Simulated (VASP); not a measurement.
# MnO2 (P-3m1) in VASP: single point with PBE

Aim: the single point of MnO2 with PBE.

All numbers are computed with VASP 6.6.1; they aren't measurements. Logs are shortened: lines on timing, memory, paths and dates and some standing lists are left out, and cuts for length are marked.

### 1 The cell of the first run

It takes space group P-3m1 (No. 164, trigonal). The conventional cell has a = 2.877 Å, b = 2.877 Å, c = 5.553 Å, α = 90.00°, β = 90.00°, γ = 120.00°. Mn (site symmetry -3m) has 6 O at 1.92 Å within 2.5 Å. O (site symmetry 3m) has 3 Mn at 1.92 Å and 3 O at 2.53 Å within 2.6 Å.

### 2 Single point, PBE, collinear spin, ferromagnetic start (13.27 Å³/atom)

INCAR

```
ALGO = Normal ; EDIFF = 1E-6
ENCUT = 700 ; GGA = PE
GGA_COMPAT = False ; ISIF = 2
ISMEAR = 0 ; ISPIN = 2
LASPH = True ; LCHARG = False
LMAXMIX = 4 ; LORBIT = 11
LREAL = False ; LWAVE = False
MAGMOM = 2.77 0 0 ; NBANDS = 24
NELM = 200 ; PREC = Accurate
SIGMA = 0.05
```

KPOINTS

```
k-points
0
Gamma
  14 14 6
```

POSCAR

```
MnO2
1.0
    2.8773201039      0.0000000000      0.0000000000
   -1.4386600520      2.4918323048      0.0000000000
    0.0000000000      0.0000000000      5.5533995023
Mn O
1 2
Direct
    0.0000000000      0.0000000000      0.0000000000
    0.3333333333      0.6666666667      0.1719358323
    0.6666666667      0.3333333333      0.8280641677
```

Potentials or basis: VASP PAW PBE potentials, release 64 (Mn_sv, O).

Run with:

```
$ cat potpaw_PBE.64/Mn_sv/POTCAR potpaw_PBE.64/O/POTCAR > POTCAR
$ mpirun -np 1 vasp_std > vasp.out
```

OUTCAR:

```text
EDIFF = 1E-6
   ENCUT = 700
   GGA = PE
   ISIF = 2
   ISMEAR = 0
   ISPIN = 2
   LASPH = True
   LORBIT = 11
   LREAL = False
   NELM = 200
   PREC = Accurate

 ion  position               nearest neighbor table
   1  0.000  0.000  0.000-   2 1.92   3 1.92   3 1.92   2 1.92   3 1.92   2 1.92
   2  0.333  0.667  0.172-   1 1.92   1 1.92   1 1.92
   3  0.667  0.333  0.828-   1 1.92   1 1.92   1 1.92

  LATTYP: Found a hexagonal cell.
 ALAT       =     2.8773201039
 C/A-ratio  =     1.9300596742

  Lattice vectors:

 A1 = (   2.8773201039,   0.0000000000,   0.0000000000)
 A2 = (  -1.4386600520,   2.4918323048,   0.0000000000)
 A3 = (   0.0000000000,   0.0000000000,   5.5533995023)

Analysis of symmetry for initial positions (statically):
=====================================================================
 Subroutine PRICEL returns:
 Original cell was already a primitive cell.

 Routine SETGRP: Setting up the symmetry group for a
 hexagonal supercell.

 Subroutine GETGRP returns: Found 12 space group operations
 (whereof 12 operations were pure point group operations)
 out of a pool of 24 trial point group operations.

The static configuration has the point symmetry D_3d.

Analysis of symmetry for dynamics (positions and initial velocities):
=====================================================================
 Subroutine PRICEL returns:
 Original cell was already a primitive cell.

 Routine SETGRP: Setting up the symmetry group for a
 hexagonal supercell.

 Subroutine GETGRP returns: Found 12 space group operations
 (whereof 12 operations were pure point group operations)
 out of a pool of 24 trial point group operations.

The dynamic configuration has the point symmetry D_3d.

Analysis of structural, dynamic, and magnetic symmetry:
=====================================================================
 Subroutine PRICEL returns:
 Original cell was already a primitive cell.

 Routine SETGRP: Setting up the symmetry group for a
 hexagonal supercell.

 Subroutine GETGRP returns: Found 12 space group operations
 (whereof 12 operations were pure point group operations)
 out of a pool of 24 trial point group operations.

The overall configuration has the point symmetry D_3d.

 Subroutine INISYM returns: Found 12 space group operations
 (whereof 12 operations are pure point group operations),
 and found     1 'primitive' translations

----------------------------------------------------------------------------------------

                                     Primitive cell

  volume of cell :      39.8168

  direct lattice vectors                    reciprocal lattice vectors
     2.877320104  0.000000000  0.000000000     0.347545620  0.200655557  0.000000000
    -1.438660052  2.491832305  0.000000000     0.000000000  0.401311115  0.000000000
     0.000000000  0.000000000  5.553399502     0.000000000  0.000000000  0.180069883

  length of vectors
     2.877320104  2.877320104  5.553399502     0.401311115  0.401311115  0.180069883

  position of ions in fractional coordinates (direct lattice)
     0.000000000  0.000000000  0.000000000
     0.333333333  0.666666667  0.171935832
     0.666666667  0.333333333  0.828064168

  ion indices of the primitive-cell ions
   primitive index   ion index
                 1           1
                 2           2
                 3           3

----------------------------------------------------------------------------------------

 KPOINTS: k-points

Automatic generation of k-mesh.
 Grid dimensions read from file:
 generate k-points for:   14   14    6

 Generating k-lattice:

  Cartesian coordinates                     Fractional coordinates (reciprocal lattice)
     0.024824687  0.014332540  0.000000000     0.071428571  0.000000000  0.000000000
     0.000000000  0.028665080  0.000000000     0.000000000  0.071428571  0.000000000
     0.000000000  0.000000000  0.030011647     0.000000000  0.000000000  0.166666667

  Length of vectors
     0.028665080  0.028665080  0.030011647

  Shift w.r.t. Gamma in fractional coordinates (k-lattice)
     0.000000000  0.000000000  0.000000000

 Subroutine IBZKPT returns following result:
 ===========================================

 Found    128 irreducible k-points:

 Following reciprocal coordinates:
            Coordinates               Weight
  0.000000  0.000000  0.000000      1.000000
  0.071429 -0.000000  0.000000      6.000000
  0.142857 -0.000000  0.000000      6.000000
  0.214286 -0.000000  0.000000      6.000000
  0.285714 -0.000000  0.000000      6.000000
  0.357143 -0.000000  0.000000      6.000000
[... 16 lines left out ...]
  0.285714  0.285714  0.000000      6.000000
  0.357143  0.285714  0.000000      6.000000
 [... further k-points ...]
   k-points           NKPTS =    128   k-points in BZ     NKDIM =    128   number of bands    NBANDS=     24
   number of dos      NEDOS =    301   number of ions     NIONS =      3
   total plane-waves  NPLWV =  37632
   dimension x,y,z NGX =    28 NGY =   28 NGZ =   48
   dimension x,y,z NGXF=    56 NGYF=   56 NGZF=   96
   ions per type =               1   2
   NGX,Y,Z   is equivalent  to a cutoff of  16.18, 16.18, 14.37 a.u.
   NGXF,Y,Z  is equivalent  to a cutoff of  32.36, 32.36, 28.74 a.u.
 SYSTEM =  unknown system
   PREC   = accura    normal or accurate (medium, high low for compatibility)
   ISTART =      0    job   : 0-new  1-cont  2-samecut
   ICHARG =      2    charge: 1-file 2-atom 10-const
   ISPIN  =      2    spin polarized calculation?
   LNONCOLLINEAR =      F non collinear calculations
   LSORBIT =      F    spin-orbit coupling
   LASPH  =      T    aspherical Exc in radial PAW
   ENCUT  =  700.0 eV  51.45 Ry    7.17 a.u.   6.21  6.21 11.98*2*pi/ulx,y,z
   NELM   =    200;   NELMIN=  2; NELMDL= -5     # of ELM steps
   EDIFF  = 0.1E-05   stopping-criterion for ELM
   LREAL  =      F    real-space projection
   EDIFFG = 0.1E-04   stopping-criterion for IOM
   NSW    =      0    number of steps for IOM
   IBRION =     -1    ionic relax: 0-MD 1-quasi-New 2-CG
   NFREE  =      0    steps in history (QN), initial steepest desc. (CG)
   ISIF   =      2    stress and relaxation
   ISYM   =      2    0-nonsym 1-usesym 2-fastsym
   POTIM  = 0.5000    time-step for ionic-motion
   TEBEG  =    0.0;   TEEND  =   0.0 temperature during run
   PSTRESS=    0.0 pullay stress
   NELECT =      27.0000    total number of electrons
   NUPDOWN=      -1.0000    fix difference up-down
   EMIN   =  10.00;   EMAX   =-10.00  energy-range for DOS
   EFERMI =   0.00;   METHOD = LEGACY
   ISMEAR =     0;   SIGMA  =   0.05  broadening in eV -4-tet -1-fermi 0-gaus
   EFERMI_NEDOS =   21; number of points for ismear=-14 and -15
   IALGO  =     38    algorithm
   IMIX   =      4    mixing-type and parameters
     AMIX     =   0.40;   BMIX     =  1.00
     AMIX_MAG =   1.60;   BMIX_MAG =  1.00
  volume/ion in A,a.u.               =      13.27        89.57
  Fermi-wavevector in a.u.,A,eV,Ry     =   1.438271  2.717938 28.145339  2.068624
  Thomas-Fermi vector in A             =   2.557256
   LORBIT       =     11    0 simple, 1 ext, 2 COOP (PROOUT), +10 PAW based schemes
   GGA     = PE    functional components
   LHFCALC =     F    Hartree Fock is set to
   AEXX    =    0.0000 exact exchange contribution
   IVDW    =     0    specifies the selected vdW correction
   LEPSILON=     F    determine dielectric tensor
   LRPA    =     F    only Hartree local field effects (RPA)
 spin polarized calculation
 Gauss-broadening in eV      SIGMA  =   0.05
  energy-cutoff  :      700.00
  volume of cell :       39.82
 maximum number of plane-waves:      1715
 NGX is ok and might be reduce to    28

 number of electron      26.9999990 magnetization       2.9999142

 Free energy of the ion-electron system (eV)
  ---------------------------------------------------
  ext. energy  EPLUGINS =         0.00000000
  ---------------------------------------------------
  free energy    TOTEN  =       -24.05615435 eV

  energy without entropy =      -24.05615435  energy(sigma->0) =      -24.05615435

 E-fermi :   2.4710     XC(G=0):  -9.4222

 val. band max:        2.0733071424   @ k =   0.0714   0.0714   0.5000
 cond. band min:       3.0986013324   @ k =   0.0000   0.0000   0.5000
 fundamental gap:      1.0252941900
 Fermi energy:         2.4710387463

 spin component 1

 k-point     1 :       0.0000    0.0000    0.0000
  band No.  band energies     occupation
      1     -79.4066      1.00000
      2     -48.0497      1.00000
      3     -48.0423      1.00000
      4     -48.0423      1.00000
      5     -17.2092      1.00000
      6     -15.1002      1.00000
[... 16 lines left out ...]
     23      21.6189      0.00000
     24      24.2405      0.00000
[... 598 lines left out ...]
      2     -48.1557      1.00000
      3     -48.1327      1.00000
      4     -48.0224      1.00000
      5     -15.5210      1.00000
      6     -15.5174      1.00000
[... 16 lines left out ...]
     23      18.2425      0.00000
     24      18.8288      0.00000

 [... further k-points ...]

 spin component 2

 k-point     1 :       0.0000    0.0000    0.0000
  band No.  band energies     occupation
      1     -76.1917      1.00000
      2     -44.9570      1.00000
      3     -44.9570      1.00000
      4     -44.7848      1.00000
      5     -17.0665      1.00000
      6     -15.0058      1.00000
[... 16 lines left out ...]
     23      22.4157      0.00000
     24      24.9986      0.00000
[... 598 lines left out ...]
      2     -45.0913      1.00000
      3     -45.0638      1.00000
      4     -44.7498      1.00000
      5     -15.4062      1.00000
      6     -15.4050      1.00000
[... 16 lines left out ...]
     23      18.7294      0.00000
     24      19.3837      0.00000

 [... further k-points ...]

------------------------ aborting loop because EDIFF is reached ----------------------------------------

  FORCE on cell =-STRESS in cart. coord.  units (eV):
  Direction    XX          YY          ZZ          XY          YZ          ZX
  --------------------------------------------------------------------------------------
  -------------------------------------------------------------------------------------
  Total       -0.1158591     -0.1158591     -0.1458660      0.0000000      0.0000000      0.0000000
  in kB       -4.6620269     -4.6620269     -5.8694677      0.0000000      0.0000000      0.0000000
  external PRESSURE =      -5.0645072 kB  Pullay stress =       0.0000000 kB

 VOLUME and BASIS-vectors are now :
 -----------------------------------------------------------------------------
  energy-cutoff  :      700.00
  volume of cell :       39.82
      direct lattice vectors                 reciprocal lattice vectors
     2.877320104  0.000000000  0.000000000     0.347545620  0.200655557  0.000000000
    -1.438660052  2.491832305  0.000000000     0.000000000  0.401311115  0.000000000
     0.000000000  0.000000000  5.553399502     0.000000000  0.000000000  0.180069883

 POSITION                                       TOTAL-FORCE (eV/Angst)
 -----------------------------------------------------------------------------------
      0.00000      0.00000      0.00000         0.000000      0.000000      0.000000
     -0.00000      1.66122      0.95483        -0.000000      0.000000     -0.017192
      1.43866      0.83061      4.59857         0.000000     -0.000000      0.017192
 -----------------------------------------------------------------------------------
    total drift:                                0.000000      0.000000     -0.000000

  FREE ENERGIE OF THE ION-ELECTRON SYSTEM (eV)
  ---------------------------------------------------
  free  energy   TOTEN  =       -24.0561543529 eV

  energy  without entropy=      -24.0561543529  energy(sigma->0) =      -24.05615435

 total charge

# of ion       s       p       d       tot
------------------------------------------
    1        2.201   6.106   4.444  12.752
    2        1.577   3.411   0.000   4.988
    3        1.577   3.411   0.000   4.988
--------------------------------------------------
tot          5.356  12.929   4.444  22.729

 magnetization (x)

# of ion       s       p       d       tot
------------------------------------------
    1        0.024   0.017   2.700   2.741
    2        0.003   0.031   0.000   0.035
    3        0.003   0.031   0.000   0.035
--------------------------------------------------
tot          0.031   0.079   2.700   2.811
```

Run time: 6.6 min. Hardware: 1 thread of Intel Xeon Platinum 8488C (Sapphire Rapids), shared host; peak memory 0.41 GiB.

Results:

```
Free energy                                           : -24.0562 eV
Pressure                                              : -0.5 GPa
Largest force                                         : 0.017 eV/Å
Band gap on the k mesh                                : 1.03 eV (least direct gap 1.08 eV)
Net moment                                            : 3.00 μB per cell
Site moments                                          : Mn +2.74; O +0.04 μB
Valence electrons inside the program's atomic spheres : Mn 12.75; O 4.99
```

Forces in eV/Å, atoms in the order of the input:
```
Mn   0.000  0.000  0.000
O    0.000  0.000 -0.017
O    0.000  0.000  0.017
```

Stress tensor (GPa, compression positive):
```
-0.47  0.00  0.00
 0.00 -0.47  0.00
 0.00  0.00 -0.59
```

Levels at points of the mesh, in eV from the valence-band top:
Spin up:
| k point | band 12 | band 13 | band 14 | band 15 | band 16 | band 17 | band 18 | band 19 |
| --- | --- | --- | --- | --- | --- | --- | --- | --- |
| (0.00, 0.00, 0.00) | -1.44 | -1.25 | -1.25 | -0.17 | 2.99 | 2.99 | 6.63 | 10.19 |
| (0.50, 0.00, 0.00) | -1.97 | -1.72 | -1.64 | -0.90 | 2.24 | 2.84 | 11.52 | 12.37 |
| (0.00, 0.00, 0.50) | -1.83 | -1.25 | -1.25 | -0.05 | 3.00 | 3.00 | 8.14 | 8.65 |
| (0.50, 0.00, 0.50) | -1.84 | -1.72 | -1.65 | -0.93 | 2.24 | 2.83 | 11.09 | 12.44 |
Spin down:
| k point | band 10 | band 11 | band 12 | band 13 | band 14 | band 15 |
| --- | --- | --- | --- | --- | --- | --- |
| (0.00, 0.00, 0.00) | -1.29 | -1.20 | -1.20 | 1.03 | 1.03 | 2.60 |
| (0.50, 0.00, 0.00) | -2.86 | -2.60 | -1.80 | 1.31 | 1.77 | 2.06 |
| (0.00, 0.00, 0.50) | -1.70 | -1.21 | -1.21 | 1.03 | 1.03 | 2.67 |
| (0.50, 0.00, 0.50) | -2.84 | -2.59 | -1.67 | 1.30 | 1.77 | 2.06 |

Caveat: a cell with one magnetic atom can't hold antiferromagnetic order, which such compounds often take.
